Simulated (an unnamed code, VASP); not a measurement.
## Cd2SnO3 in VASP and in the unnamed code

```
Cd Sn O
1.0
     3.29541    0.00000    0.00000
     0.00000    3.29541    0.00000
     0.00000    0.00000    8.34071
Cd Sn O
2 1 3
Direct
  0.00000 0.00000 0.90602
  0.50000 0.50000 0.57084
  0.50000 0.50000 0.22322
  0.00000 0.00000 0.64109
  0.00000 0.00000 0.18630
  0.50000 0.50000 0.97254
```

Change from the starting cell: species swapped into the Dy2CuAg3 type (P4mm, No. 99).

Alike in both runs: functional PBE; k mesh 12 × 12 × 6; occupations gaussian, width 0.1 eV; no spin polarisation.

The unnamed code relaxed the structure, and its values are those at the end. VASP's run is a single point on that final structure, the one shown.

```csv
,VASP,unnamed code
version,VASP 6.6.1,unnamed code
potentials or method,"VASP PAW PBE potentials, release 64 (Cd, Sn_d, O)","scalar-relativistic, plane waves, PAW"
plane-wave cutoff (eV),520,420
valence electrons in the cell,56,72
```

|  | VASP | unnamed code | unnamed code less VASP |
| --- | --- | --- | --- |
| gap on the k mesh at the Fermi level (eV) | none | none | - |
| pressure (GPa) | 0.7 | 0.0 | -0.70 |
| rms of the force components (eV/Å) | 0.022 | 0.002 | -0.0205 |

A gap of «none» marks a metal or a gap that the smearing closes. VASP's potentials hold 56 valence electrons a cell and the unnamed code's 72, so a difference there can come from the potentials and not from the codes.

Time and hardware:

|  | VASP | unnamed code |
| --- | --- | --- |
| wall time | not given | 237 s |
| run on | 1 core | 1 thread |
| processor | virtual AMD Turin | Intel Xeon at 2.7 GHz |
| launch command | `mpirun -np 1 vasp_std > vasp.out` | `dft run input.yaml --threads 1 --pin off --max-ram 2560MiB --backend cpu --events-out ev --progress --plain --runs-dir out` |

Each time is that of a single run on a shared host, so it is rough. The unnamed code's time covers its whole relaxation, of 5 steps. The unnamed code was a development build.
